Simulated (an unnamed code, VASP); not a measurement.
**Two plane-wave programs on Re4RuW**

```xyz
6
Lattice="4.3940 0.0000 0.0000 -2.1970 3.8053 0.0000 0.0000 0.0000 5.4730" Properties=species:S:1:pos:R:3 pbc="T T T"
Re    0.0000    2.5369    1.3411
Re    0.0000    2.5369    4.1319
Re    2.1970    1.2684    4.1319
Re    2.1970    1.2684    1.3411
Ru    0.0000    0.0000    2.7365
W     0.0000    0.0000    0.0000
```

Alike in both runs: functional PBE; k mesh 12 × 12 × 8; occupations gaussian, width 0.1 eV; no spin polarisation.

The unnamed code relaxed the structure, and its values are those at the end. VASP's run is a single point on that final structure, the one shown.

|  | VASP | unnamed code |
| --- | --- | --- |
| version | VASP 6.6.1 | unnamed code |
| potentials or method | VASP PAW PBE potentials, release 64 (Re, Ru_pv, W_sv) | scalar-relativistic, plane waves, PAW |
| plane-wave cutoff (eV) | 520 | 420 |
| valence electrons in the cell | 56 | 90 |

VASP gave:

- gap on the k mesh at the Fermi level (eV): none
- pressure (GPa): -0.4
- rms of the force components (eV/Å): 0.008

Estimate the unnamed code's values.

gap on the k mesh at the Fermi level (eV): none; pressure (GPa): 0.0; rms of the force components (eV/Å): 0.000.

A gap of «none» marks a metal or a gap that the smearing closes. VASP's potentials hold 56 valence electrons a cell and the unnamed code's 90, so a difference there can come from the potentials and not from the codes.

Neither program's run includes spin-orbit coupling.

Run times:

- unnamed code: 120 s of wall time on 1 thread of an AMD EPYC 7B13 (Zen 3), started by `dft run input.yaml --threads 1 --pin off --max-ram 2560MiB --backend cpu --events-out ev --progress --plain --runs-dir out`.

Each run was timed once on a host shared with other jobs, which can slow it. The unnamed code's time covers its whole relaxation, of 6 steps. The unnamed code was a development build. These times show the scale of the cost.
